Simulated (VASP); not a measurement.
# FeSi (P2_13) in VASP: vibrations by perturbation theory with PBE

Aim: the vibrations by perturbation theory of FeSi with PBE.

Program: VASP 6.6.1. These are calculated values, not measurements. Logs are shortened: lines on timing, memory, paths and dates and some standing lists are left out, and cuts for length are marked.

**1. The cell of the first run**

It takes space group P2_13 (No. 198, cubic). The conventional cell has a = 4.448 Å, b = 4.448 Å, c = 4.448 Å, α = 90.00°, β = 90.00°, γ = 90.00°. Within 3.0 Å of Fe (site symmetry 3) lie 7 Si at 2.27 to 2.50 Å and 6 Fe at 2.73 Å. Si (site symmetry 3) has 7 Fe at 2.27 to 2.50 Å and 6 Si at 2.76 Å within 3.0 Å.

**2. Vibrations by perturbation theory, PBE**

File INCAR:

```
PREC     = Accurate       # precision mode
ENCUT    = 520            # plane-wave cutoff, eV
EDIFF    = 1E-8           # SCF threshold, eV
ISMEAR   = 0              # smearing method
SIGMA    = 0.01           # smearing width, eV
LREAL    = False          # projectors in reciprocal space
LASPH    = True           # aspherical terms in the spheres
NELM     = 100            # most SCF steps
ALGO     = Normal         # electronic algorithm
ISIF     = 2              # what is computed and relaxed
LWAVE    = False          # write WAVECAR
LCHARG   = False          # write CHGCAR
GGA      = PE             # functional
IBRION   = 8              # ionic algorithm
NSW      = 1              # ionic steps
KPAR     = 2
```

File KPOINTS:

```
Automatic mesh
0
Gamma
  8 8 8
```

File POSCAR:

```
FeSi
1.0
    4.4479696592      0.0000000000      0.0000000000
    0.0000000000      4.4479696592      0.0000000000
    0.0000000000      0.0000000000      4.4479696592
Fe Si
4 4
Direct
    0.1359900669      0.1359900669      0.1359900669
    0.3640099331      0.8640099331      0.6359900669
    0.6359900669      0.3640099331      0.8640099331
    0.8640099331      0.6359900669      0.3640099331
    0.8407102842      0.8407102842      0.8407102842
    0.6592897158      0.1592897158      0.3407102842
    0.3407102842      0.6592897158      0.1592897158
    0.1592897158      0.3407102842      0.6592897158
```

Potentials or basis: VASP PAW PBE potentials, release 64 (Fe, Si).

The run is started by

```bash
$ cat potpaw_PBE.64/Fe/POTCAR potpaw_PBE.64/Si/POTCAR > POTCAR
$ mpirun -np 2 vasp_std > vasp.out
```

OUTCAR:

```text
PREC = Accurate
   ENCUT = 520
   EDIFF = 1E-8
   ISMEAR = 0
   LREAL = False
   LASPH = True
   NELM = 100
   ISIF = 2
   GGA = PE
   IBRION = 8
   NSW = 1

 ion  position               nearest neighbor table
   1  0.136  0.136  0.136-   5 2.27   6 2.31   7 2.31   8 2.31   8 2.50   7 2.50   6 2.50   3 2.73
                             4 2.73   2 2.73   2 2.73   4 2.73   3 2.73
   2  0.364  0.864  0.636-   6 2.27   5 2.31   7 2.31   8 2.31   7 2.50   8 2.50   5 2.50   1 2.73
                             1 2.73   3 2.73   3 2.73   4 2.73   4 2.73
   3  0.636  0.364  0.864-   7 2.27   6 2.31   5 2.31   8 2.31   6 2.50   8 2.50   5 2.50   1 2.73
                             4 2.73   2 2.73   2 2.73   4 2.73   1 2.73
   4  0.864  0.636  0.364-   8 2.27   6 2.31   7 2.31   5 2.31   5 2.50   6 2.50   7 2.50   1 2.73
                             3 2.73   2 2.73   1 2.73   2 2.73   3 2.73
   5  0.841  0.841  0.841-   1 2.27   2 2.31   3 2.31   4 2.31   4 2.50   3 2.50   2 2.50   6 2.76
                             7 2.76   8 2.76   6 2.76   8 2.76   7 2.76
   6  0.659  0.159  0.341-   2 2.27   1 2.31   3 2.31   4 2.31   3 2.50   4 2.50   1 2.50   8 2.76
                             5 2.76   5 2.76   7 2.76   7 2.76   8 2.76
   7  0.341  0.659  0.159-   3 2.27   2 2.31   1 2.31   4 2.31   2 2.50   4 2.50   1 2.50   8 2.76
                             5 2.76   8 2.76   6 2.76   6 2.76   5 2.76
   8  0.159  0.341  0.659-   4 2.27   2 2.31   3 2.31   1 2.31   1 2.50   2 2.50   3 2.50   7 2.76
                             5 2.76   7 2.76   5 2.76   6 2.76   6 2.76

  LATTYP: Found a simple cubic cell.
 ALAT       =     4.4479696592
[... 1053 lines left out ...]
  4Z     0.088578   -0.673677    1.836644    0.565605   -0.080496    0.538921   -0.672552    0.574412    3.742911   -0.080927    0.074681  -15.667034   -0.123879    1.617243    5.304572    0.040655    0.644487    0.737147   -1.603862   -0.120001    1.362068    1.786382   -2.036648    2.144770
  5X     2.147736    2.040585    1.787473    5.308314   -0.645614    1.603519    1.359008    1.618183   -0.039029    0.726338   -0.125062   -0.126626  -12.457590   -2.846352   -2.846101   -0.077594   -0.210961   -0.081563    1.987559    0.081264   -0.085074    1.006229    0.087958   -0.212599
  5Y     1.787473    2.147736    2.040585   -0.126626    0.726338   -0.125062    1.603519    5.308314   -0.645614   -0.039029    1.359008    1.618183   -2.846101  -12.457590   -2.846352   -0.212599    1.006229    0.087958   -0.081563   -0.077594   -0.210961   -0.085074    1.987559    0.081264
  5Z     2.040585    1.787473    2.147736    1.618183   -0.039029    1.359008   -0.125062   -0.126626    0.726338   -0.645614    1.603519    5.308314   -2.846352   -2.846101  -12.457590    0.081264   -0.085074    1.987559    0.087958   -0.212599    1.006229   -0.210961   -0.081563   -0.077594
  6X     5.308314   -0.645614   -1.603519    2.147736    2.040585   -1.787473    0.726338   -0.125062    0.126626    1.359008    1.618183    0.039029   -0.077594   -0.210961    0.081563  -12.457590   -2.846352    2.846101    1.006229    0.087958    0.212599    1.987559    0.081264    0.085074
  6Y    -0.126626    0.726338    0.125062    1.787473    2.147736   -2.040585   -0.039029    1.359008   -1.618183    1.603519    5.308314    0.645614   -0.212599    1.006229   -0.087958   -2.846101  -12.457590    2.846352   -0.085074    1.987559   -0.081264   -0.081563   -0.077594    0.210961
  6Z    -1.618183    0.039029    1.359008   -2.040585   -1.787473    2.147736    0.645614   -1.603519    5.308314    0.125062    0.126626    0.726338   -0.081264    0.085074    1.987559    2.846352    2.846101  -12.457590    0.210961    0.081563   -0.077594   -0.087958    0.212599    1.006229
  7X     1.359008   -1.618183    0.039029    0.726338    0.125062    0.126626    2.147736   -2.040585   -1.787473    5.308314    0.645614   -1.603519    1.987559   -0.081264    0.085074    1.006229   -0.087958    0.212599  -12.457590    2.846352    2.846101   -0.077594    0.210961    0.081563
  7Y    -1.603519    5.308314   -0.645614    0.039029    1.359008    1.618183   -1.787473    2.147736    2.040585    0.126626    0.726338   -0.125062    0.081563   -0.077594   -0.210961    0.085074    1.987559    0.081264    2.846101  -12.457590   -2.846352    0.212599    1.006229    0.087958
  7Z     0.125062   -0.126626    0.726338    0.645614    1.603519    5.308314   -2.040585    1.787473    2.147736   -1.618183   -0.039029    1.359008   -0.087958   -0.212599    1.006229    0.210961   -0.081563   -0.077594    2.846352   -2.846101  -12.457590   -0.081264   -0.085074    1.987559
  8X     0.726338    0.125062   -0.126626    1.359008   -1.618183   -0.039029    5.308314    0.645614    1.603519    2.147736   -2.040585    1.787473    1.006229   -0.087958   -0.212599    1.987559   -0.081264   -0.085074   -0.077594    0.210961   -0.081563  -12.457590    2.846352   -2.846101
  8Y     0.039029    1.359008   -1.618183   -1.603519    5.308314    0.645614    0.126626    0.726338    0.125062   -1.787473    2.147736   -2.040585    0.085074    1.987559   -0.081264    0.081563   -0.077594    0.210961    0.212599    1.006229   -0.087958    2.846101  -12.457590    2.846352
  8Z    -0.645614   -1.603519    5.308314   -0.125062    0.126626    0.726338    1.618183    0.039029    1.359008    2.040585   -1.787473    2.147736   -0.210961    0.081563   -0.077594    0.087958    0.212599    1.006229    0.081264    0.085074    1.987559   -2.846352    2.846101  -12.457590

 Eigenvectors and eigenvalues of the dynamical matrix
 ----------------------------------------------------

   1 f  =   14.019039 THz    88.084221 2PiTHz  467.624812 cm-1    57.978061 meV
             X         Y         Z           dx          dy          dz
      0.604880  0.604880  0.604880    -0.190549   -0.122505   -0.079824
      1.619105  3.843090  2.828865    -0.210634   -0.059228    0.015034
      2.828865  1.619105  3.843090     0.018843   -0.175734    0.087873
      3.843090  2.828865  1.619105     0.038928   -0.112457   -0.152663
      3.739454  3.739454  3.739454     0.417242    0.381718    0.426040
      2.932501  0.708516  1.515469     0.304033    0.249585   -0.334692
      1.515469  2.932501  0.708516    -0.175150    0.081693    0.075862
      0.708516  1.515469  2.932501    -0.061941   -0.050440    0.015487
[... 243 lines left out ...]
  24 f/i=    0.004074 THz     0.025597 2PiTHz    0.135892 cm-1     0.016848 meV
             X         Y         Z           dx          dy          dz
      0.604880  0.604880  0.604880     0.392045    0.090430   -0.066449
      1.619105  3.843090  2.828865     0.392104    0.090422   -0.066482
      2.828865  1.619105  3.843090     0.392115    0.090080   -0.066401
      3.843090  2.828865  1.619105     0.392056    0.090072   -0.066530
      3.739454  3.739454  3.739454     0.278187    0.063965   -0.047216
      2.932501  0.708516  1.515469     0.278161    0.063952   -0.047100
      1.515469  2.932501  0.708516     0.278180    0.064116   -0.047134
      0.708516  1.515469  2.932501     0.278206    0.064102   -0.047181

--------------------------------------------------------------------------------------------------------

 ELASTIC MODULI CONTR FROM IONIC RELAXATION (kBar)
 Direction    XX          YY          ZZ          XY          YZ          ZX
 --------------------------------------------------------------------------------
 XX        -291.3553    -52.2235    -52.2235     -0.0000      0.0000      0.0000
 YY         -52.2235   -291.3553    -52.2235     -0.0000      0.0000     -0.0000
 ZZ         -52.2235    -52.2235   -291.3553      0.0000      0.0000      0.0000
 XY           0.0000     -0.0000      0.0000    -73.2647     -0.0000      0.0000
 YZ           0.0000      0.0000      0.0000     -0.0000    -73.2647      0.0000
 ZX          -0.0000     -0.0000      0.0000      0.0000      0.0000    -73.2647
 --------------------------------------------------------------------------------
```

Wall time 12 min (2 MPI ranks of Intel Xeon 6975P-C (Granite Rapids), shared host); peak memory 1.2 GiB.

What came out:

| Property | Result |
| --- | --- |
| Highest phonon frequency at Γ | 468 cm⁻¹ |

Phonon frequencies in cm⁻¹ (negative: imaginary):
| q point | frequencies |
| --- | --- |
| (0.000, 0.000, 0.000) | 0 0 0 208 208 230 230 230 239 298 298 298 340 340 340 341 341 362 362 362 404 468 468 468 |

Caveat: the run has no spin polarisation. Spin polarisation is off, so any magnetic state and its effect on volume and gap are missing.
